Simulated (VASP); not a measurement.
# ZnGa15N16 (a cell with a defect) in VASP: relaxation of the atoms with PBE

Aim: the relaxation of the atoms of ZnGa15N16 (a cell with a defect) with PBE.

Everything below comes from runs of VASP 6.6.1. Logs are shortened: lines on timing, memory, paths and dates and some standing lists are left out, and cuts for length are marked.

### Step 1. The cell of the first run

The cell holds a defect, 32 atoms: a = 6.437 Å, b = 6.437 Å, c = 10.487 Å, α = 90.00°, β = 90.00°, γ = 120.00°.

### Step 2. Relaxation of the atoms, PBE

The input, INCAR:

```
SYSTEM = ZnGa15N16
PREC = Accurate
ENCUT = 520
EDIFF = 1E-7
ISMEAR = 0
SIGMA = 0.01
LREAL = Auto
LASPH = .TRUE.
NELM = 120
ALGO = Normal
ISIF = 2
LWAVE = .FALSE.
LCHARG = .FALSE.
GGA = PE
IBRION = 2
NSW = 100
EDIFFG = -0.03
NELECT = 288.0
GGA_COMPAT = .FALSE.
NELMIN = 4
```

The input, KPOINTS:

```
Automatic mesh
0
Gamma
  1 1 1
  0.25 0.25 0.25
```

The input, POSCAR:

```
ZnGa15N16
1.0
    6.4372426900      0.0000000000      0.0000000000
   -3.2186213500      5.5748157000      0.0000000000
    0.0000000000      0.0000000000     10.4870679900
Ga N Zn
15 16 1
Direct
    0.3333333300      0.1666666700      0.2495684300
    0.1666666700      0.3333333300      0.4995684300
    0.3333333300      0.1666666700      0.7495684300
    0.1666666700      0.3333333300      0.9995684300
    0.3333333300      0.6666666700      0.2495684300
    0.1666666700      0.8333333300      0.4995684300
    0.3333333300      0.6666666700      0.7495684300
    0.1666666700      0.8333333300      0.9995684300
    0.8333333300      0.1666666700      0.2495684300
    0.8333333300      0.1666666700      0.7495684300
    0.6666666700      0.3333333300      0.9995684300
    0.8333333300      0.6666666700      0.2495684300
    0.6666666700      0.8333333300      0.4995684300
    0.8333333300      0.6666666700      0.7495684300
    0.6666666700      0.8333333300      0.9995684300
    0.3333333300      0.1666666700      0.4379315700
    0.1666666700      0.3333333300      0.1879315700
    0.3333333300      0.1666666700      0.9379315700
    0.1666666700      0.3333333300      0.6879315700
    0.3333333300      0.6666666700      0.4379315700
    0.1666666700      0.8333333300      0.1879315700
    0.3333333300      0.6666666700      0.9379315700
    0.1666666700      0.8333333300      0.6879315700
    0.8333333300      0.1666666700      0.4379315700
    0.6666666700      0.3333333300      0.1879315700
    0.8333333300      0.1666666700      0.9379315700
    0.6666666700      0.3333333300      0.6879315700
    0.8333333300      0.6666666700      0.4379315700
    0.6666666700      0.8333333300      0.1879315700
    0.8333333300      0.6666666700      0.9379315700
    0.6666666700      0.8333333300      0.6879315700
    0.6666666700      0.3333333300      0.4995684300
```

Potentials or basis: VASP PAW PBE potentials, release 64 (Ga_d, N, Zn).

Launch:

```sh
cat potpaw_PBE.64/Ga_d/POTCAR potpaw_PBE.64/N/POTCAR potpaw_PBE.64/Zn/POTCAR > POTCAR
mpirun -np 1 vasp_std > vasp.out
```

OUTCAR:

```text
SYSTEM = ZnGa15N16
   PREC = Accurate
   ENCUT = 520
   EDIFF = 1E-7
   ISMEAR = 0
   LREAL = Auto
   LASPH = .TRUE.
   NELM = 120
   ISIF = 2
   GGA = PE
   IBRION = 2
   NSW = 100
   EDIFFG = -0.03
   NELECT = 288.0
   NELMIN = 4

 ion  position               nearest neighbor table
   1  0.333  0.167  0.250-  17 1.97  25 1.97  21 1.97  16 1.98
   2  0.167  0.333  0.500-  16 1.97  24 1.97  20 1.97  19 1.98
   3  0.333  0.167  0.750-  19 1.97  27 1.97  23 1.97  18 1.98
   4  0.167  0.333  1.000-  18 1.97  26 1.97  22 1.97  17 1.98
   5  0.333  0.667  0.250-  21 1.97  29 1.97  17 1.97  20 1.98
   6  0.167  0.833  0.500-  20 1.97  28 1.97  16 1.97  23 1.98
[... 24 lines left out ...]
  31  0.667  0.833  0.688-  14 1.97   7 1.97  10 1.97  13 1.98
  32  0.667  0.333  0.500-  24 1.97  16 1.97  28 1.97  27 1.98

  LATTYP: Found a hexagonal cell.
 ALAT       =     6.4372426900
 C/A-ratio  =     1.6291242221

  Lattice vectors:

 A1 = (   6.4372426900,   0.0000000000,   0.0000000000)
 A2 = (  -3.2186213500,   5.5748157000,   0.0000000000)
 A3 = (   0.0000000000,   0.0000000000,  10.4870679900)

Analysis of symmetry for initial positions (statically):
=====================================================================
 Subroutine PRICEL returns:
 Original cell was already a primitive cell.

 Routine SETGRP: Setting up the symmetry group for a
 hexagonal supercell.

 Subroutine GETGRP returns: Found  6 space group operations
 (whereof  6 operations were pure point group operations)
 out of a pool of 24 trial point group operations.

The static configuration has the point symmetry C_3v.

Analysis of symmetry for dynamics (positions and initial velocities):
=====================================================================
 Subroutine PRICEL returns:
 Original cell was already a primitive cell.

 Routine SETGRP: Setting up the symmetry group for a
 hexagonal supercell.

 Subroutine GETGRP returns: Found  6 space group operations
 (whereof  6 operations were pure point group operations)
 out of a pool of 24 trial point group operations.

The dynamic configuration has the point symmetry C_3v.

 Subroutine INISYM returns: Found  6 space group operations
 (whereof  6 operations are pure point group operations),
 and found     1 'primitive' translations

----------------------------------------------------------------------------------------

                                     Primitive cell

  volume of cell :     376.3436

  direct lattice vectors                    reciprocal lattice vectors
     6.437242690  0.000000000  0.000000000     0.155346015  0.089689064  0.000000000
    -3.218621350  5.574815700  0.000000000     0.000000000  0.179378127  0.000000000
     0.000000000  0.000000000 10.487067990     0.000000000  0.000000000  0.095355537

  length of vectors
     6.437242690  6.437242693 10.487067990     0.179378127  0.179378127  0.095355537

  position of ions in fractional coordinates (direct lattice)
     0.333333330  0.166666670  0.249568430
     0.166666670  0.333333330  0.499568430
     0.333333330  0.166666670  0.749568430
     0.166666670  0.333333330  0.999568430
     0.333333330  0.666666670  0.249568430
     0.166666670  0.833333330  0.499568430
[... 24 lines left out ...]
     0.666666670  0.833333330  0.687931570
     0.666666670  0.333333330  0.499568430

  ion indices of the primitive-cell ions
   primitive index   ion index
                 1           1
                 2           2
                 3           3
                 4           4
                 5           5
                 6           6
[... 24 lines left out ...]
                31          31
                32          32

----------------------------------------------------------------------------------------

 KPOINTS: Automatic mesh

Automatic generation of k-mesh.
 Grid dimensions read from file:
 generate k-points for:    1    1    1

 Generating k-lattice:

  Cartesian coordinates                     Fractional coordinates (reciprocal lattice)
     0.155346015  0.089689064  0.000000000     1.000000000 -0.000000000  0.000000000
     0.000000000  0.179378127  0.000000000     0.000000000  1.000000000  0.000000000
     0.000000000  0.000000000  0.095355537     0.000000000  0.000000000  1.000000000

  Length of vectors
     0.179378127  0.179378127  0.095355537

  Shift w.r.t. Gamma in fractional coordinates (k-lattice)
     0.250000000  0.250000000  0.250000000

 Subroutine IBZKPT returns following result:
 ===========================================

 Found      1 irreducible k-points:

 Following reciprocal coordinates:
            Coordinates               Weight
  0.250000  0.250000  0.250000     12.000000
   k-points           NKPTS =      1   k-points in BZ     NKDIM =      1   number of bands    NBANDS=    172
   number of dos      NEDOS =    301   number of ions     NIONS =     32
   total plane-waves  NPLWV = 184320
   dimension x,y,z NGX =    48 NGY =   48 NGZ =   80
   dimension x,y,z NGXF=    96 NGYF=   96 NGZF=  160
   ions per type =              15  16   1
   NGX,Y,Z   is equivalent  to a cutoff of  12.40, 12.40, 12.68 a.u.
   NGXF,Y,Z  is equivalent  to a cutoff of  24.79, 24.79, 25.36 a.u.
 SYSTEM =  ZnGa15N16
   PREC   = accura    normal or accurate (medium, high low for compatibility)
   ISTART =      0    job   : 0-new  1-cont  2-samecut
   ICHARG =      2    charge: 1-file 2-atom 10-const
   ISPIN  =      1    spin polarized calculation?
   LNONCOLLINEAR =      F non collinear calculations
   LSORBIT =      F    spin-orbit coupling
   LASPH  =      T    aspherical Exc in radial PAW
   ENCUT  =  520.0 eV  38.22 Ry    6.18 a.u.  11.97 11.97 19.50*2*pi/ulx,y,z
   NELM   =    120;   NELMIN=  4; NELMDL= -5     # of ELM steps
   EDIFF  = 0.1E-06   stopping-criterion for ELM
   LREAL  =      T    real-space projection
   EDIFFG = -.3E-01   stopping-criterion for IOM
   NSW    =    100    number of steps for IOM
   IBRION =      2    ionic relax: 0-MD 1-quasi-New 2-CG
   NFREE  =      1    steps in history (QN), initial steepest desc. (CG)
   ISIF   =      2    stress and relaxation
   ISYM   =      2    0-nonsym 1-usesym 2-fastsym
   POTIM  = 0.5000    time-step for ionic-motion
   TEBEG  =    0.0;   TEEND  =   0.0 temperature during run
   PSTRESS=    0.0 pullay stress
   NELECT =     288.0000    total number of electrons
   NUPDOWN=      -1.0000    fix difference up-down
   EMIN   =  10.00;   EMAX   =-10.00  energy-range for DOS
   EFERMI =   0.00;   METHOD = LEGACY
   ISMEAR =     0;   SIGMA  =   0.01  broadening in eV -4-tet -1-fermi 0-gaus
   EFERMI_NEDOS =   21; number of points for ismear=-14 and -15
   IALGO  =     38    algorithm
   IMIX   =      4    mixing-type and parameters
     AMIX     =   0.40;   BMIX     =  1.00
     AMIX_MAG =   1.60;   BMIX_MAG =  1.00
  volume/ion in A,a.u.               =      11.76        79.37
  Fermi-wavevector in a.u.,A,eV,Ry     =   1.497422  2.829717 30.507965  2.242272
  Thomas-Fermi vector in A             =   2.609312
   LORBIT       =      0    0 simple, 1 ext, 2 COOP (PROOUT), +10 PAW based schemes
   GGA     = PE    functional components
   LHFCALC =     F    Hartree Fock is set to
   AEXX    =    0.0000 exact exchange contribution
   IVDW    =     0    specifies the selected vdW correction
   LEPSILON=     F    determine dielectric tensor
   LRPA    =     F    only Hartree local field effects (RPA)
 conjugate gradient relaxation of ions
 non-spin polarized calculation
 Gauss-broadening in eV      SIGMA  =   0.01
  energy-cutoff  :      520.00
  volume of cell :      376.34
 maximum number of plane-waves:     10144
 NGX is ok and might be reduce to    48
   NGX = 23   NGY = 23   NGZ = 39

--------------------------------------- Ionic step        1  -------------------------------------------

 number of electron     287.9999677 magnetization

 Free energy of the ion-electron system (eV)
  ---------------------------------------------------
  ext. energy  EPLUGINS =         0.00000000
  ---------------------------------------------------
  free energy    TOTEN  =      -189.15165976 eV

  energy without entropy =     -189.15165976  energy(sigma->0) =     -189.15165976

------------------------ aborting loop because EDIFF is reached ----------------------------------------

  FORCE on cell =-STRESS in cart. coord.  units (eV):
  Direction    XX          YY          ZZ          XY          YZ          ZX
  --------------------------------------------------------------------------------------
  -------------------------------------------------------------------------------------
  Total        7.5034554      7.5034555     14.5547779     -0.0000000      0.0000000      0.0000000
  in kB       31.9438612     31.9438612     61.9628926     -0.0000000      0.0000000      0.0000000
  external PRESSURE =      41.9502050 kB  Pullay stress =       0.0000000 kB
[... 179 lines left out ...]
  FREE ENERGIE OF THE ION-ELECTRON SYSTEM (eV)
  ---------------------------------------------------
  free  energy   TOTEN  =      -189.3753682818 eV

  energy  without entropy=     -189.3753682818  energy(sigma->0) =     -189.37536828

[... ionic steps 4 to 7 ...]

--------------------------------------- Ionic step        8  -------------------------------------------

 number of electron     287.9999884 magnetization

------------------------ aborting loop because EDIFF is reached ----------------------------------------

  FORCE on cell =-STRESS in cart. coord.  units (eV):
  Direction    XX          YY          ZZ          XY          YZ          ZX
  --------------------------------------------------------------------------------------
  -------------------------------------------------------------------------------------
  Total        8.0481487      8.0481487     14.1096944     -0.0000000      0.0000000     -0.0000000
  in kB       34.2627401     34.2627401     60.0680742     -0.0000000      0.0000000     -0.0000000
  external PRESSURE =      42.8645181 kB  Pullay stress =       0.0000000 kB
[... 117 lines left out ...]
  energy  without entropy=     -189.3918546050  energy(sigma->0) =     -189.39185461

--------------------------------------- Ionic step       10  -------------------------------------------

 number of electron     287.9999881 magnetization

 Free energy of the ion-electron system (eV)
  ---------------------------------------------------
  ext. energy  EPLUGINS =         0.00000000
  ---------------------------------------------------
  free energy    TOTEN  =      -189.39209524 eV

  energy without entropy =     -189.39209524  energy(sigma->0) =     -189.39209524

 E-fermi :   4.7383     XC(G=0): -11.5439

 val. band max:        4.6726300148   @ k =   0.2500   0.2500   0.2500
 cond. band min:       8.7483009474   @ k =   0.2500   0.2500   0.2500
 fundamental gap:      4.0756709326
 Fermi energy:         4.7382532458

 k-point     1 :       0.2500    0.2500    0.2500
  band No.  band energies     occupation
      1     -10.6248      2.00000
      2     -10.3756      2.00000
      3     -10.3637      2.00000
      4     -10.3445      2.00000
      5     -10.2139      2.00000
      6     -10.1976      2.00000
[... 148 lines left out ...]
    155      10.7238      0.00000
    156      10.9011      0.00000
 [bands above 156 left out]

------------------------ aborting loop because EDIFF is reached ----------------------------------------

  FORCE on cell =-STRESS in cart. coord.  units (eV):
  Direction    XX          YY          ZZ          XY          YZ          ZX
  --------------------------------------------------------------------------------------
  -------------------------------------------------------------------------------------
  Total        8.0289907      8.0289907     14.1148955     -0.0000000      0.0000000      0.0000000
  in kB       34.1811806     34.1811806     60.0902166     -0.0000000      0.0000000      0.0000000
  external PRESSURE =      42.8175259 kB  Pullay stress =       0.0000000 kB
[... 47 lines left out ...]
  FREE ENERGIE OF THE ION-ELECTRON SYSTEM (eV)
  ---------------------------------------------------
  free  energy   TOTEN  =      -189.3920952379 eV

  energy  without entropy=     -189.3920952379  energy(sigma->0) =     -189.39209524

 reached required accuracy - stopping structural energy minimisation
```

It took 27 min on 1 thread of Intel Xeon 8259CL, shared host; peak memory 0.5 GiB.

Results:

```yaml
Free_energy: -189.3921 eV
Energy_gained_by_relaxing: 7.5 meV/atom
Ionic_steps: 10
Largest_force_after_relaxing: 0.020 eV/Å
```

Forces in eV/Å, atoms in the order of the input:
```
Ga   0.003  0.002 -0.006
Ga   0.000 -0.002 -0.009
Ga  -0.002 -0.001  0.004
Ga   0.000  0.000  0.009
Ga   0.000  0.000 -0.001
Ga  -0.002  0.001 -0.009
Ga   0.000  0.000 -0.014
Ga   0.000  0.000  0.009
Ga  -0.003  0.002 -0.006
Ga   0.002 -0.001  0.004
Ga   0.000  0.000  0.002
Ga   0.000 -0.003 -0.006
Ga   0.002  0.001 -0.009
Ga   0.000  0.002  0.004
Ga   0.000  0.000  0.009
N    0.001  0.000  0.004
N    0.000 -0.003 -0.004
N    0.004  0.002 -0.006
N    0.000 -0.005  0.006
N    0.000  0.000  0.013
N   -0.002  0.001 -0.004
N    0.000  0.000 -0.006
N   -0.005  0.003  0.006
N   -0.001  0.000  0.004
N    0.000  0.000 -0.010
N   -0.004  0.002 -0.006
N    0.000  0.000  0.002
N    0.000 -0.001  0.004
N    0.002  0.001 -0.004
N    0.000 -0.005 -0.006
N    0.005  0.003  0.006
Zn   0.000  0.000  0.020
```

Step by step:
| step | energy change (eV) | largest force (eV/Å) | pressure (GPa) |
| --- | --- | --- | --- |
| 1 | 0.0000 | 1.5953 | 4.20 |
| 2 | -0.1639 | 0.7199 | 4.45 |
| 3 | -0.2237 | 0.2859 | 4.26 |
| 4 | -0.2375 | 0.1259 | 4.29 |
| 5 | -0.2376 | 0.1165 | 4.29 |
| 6 | -0.2394 | 0.0392 | 4.28 |
| 7 | -0.2395 | 0.0448 | 4.28 |
| 8 | -0.2400 | 0.0401 | 4.29 |
| 9 | -0.2402 | 0.0420 | 4.29 |
| 10 | -0.2404 | 0.0195 | 4.28 |

Final structure:
```xyz
32
Lattice="6.4372 0.0000 0.0000 -3.2186 5.5748 0.0000 0.0000 0.0000 10.4871" Properties=species:S:1:pos:R:3 pbc="T T T"
Ga    1.6086    0.9287    2.6427
Ga    0.0000    1.8381    5.2132
Ga    1.6196    0.9351    7.8484
Ga    0.0000    1.8576   10.4840
Ga    0.0000    3.7165    2.6246
Ga   -1.6268    4.6558    5.2132
Ga    0.0000    3.7165    7.8388
Ga   -1.6099    4.6460   10.4840
Ga    4.8286    0.9287    2.6427
Ga    4.8177    0.9351    7.8484
Ga    3.2186    1.8583   10.4795
Ga    3.2186    3.7174    2.6427
Ga    1.6268    4.6558    5.2132
Ga    3.2186    3.7047    7.8484
Ga    1.6099    4.6460   10.4840
N     1.5751    0.9094    4.5775
N     0.0000    1.8624    1.9641
N     1.6039    0.9260    9.8467
N     0.0000    1.8558    7.2181
N     0.0000    3.7165    4.5972
N    -1.6057    4.6436    1.9641
N     0.0000    3.7165    9.8312
N    -1.6114    4.6469    7.2181
N     4.8621    0.9094    4.5775
N     3.2186    1.8583    1.9668
N     4.8334    0.9260    9.8467
N     3.2186    1.8583    7.2932
N     3.2186    3.7561    4.5775
N     1.6057    4.6436    1.9641
N     3.2186    3.7228    9.8467
N     1.6114    4.6469    7.2181
Zn    3.2186    1.8583    5.2385
```

Caveat: the k points lie up to 1.13 Å⁻¹ apart, too coarse for converged energies, forces and pressures; the cell carries a net charge on a neutralising background, which shifts energy and pressure; the cell is charged against a uniform background, so pressure and absolute levels hang on convention.
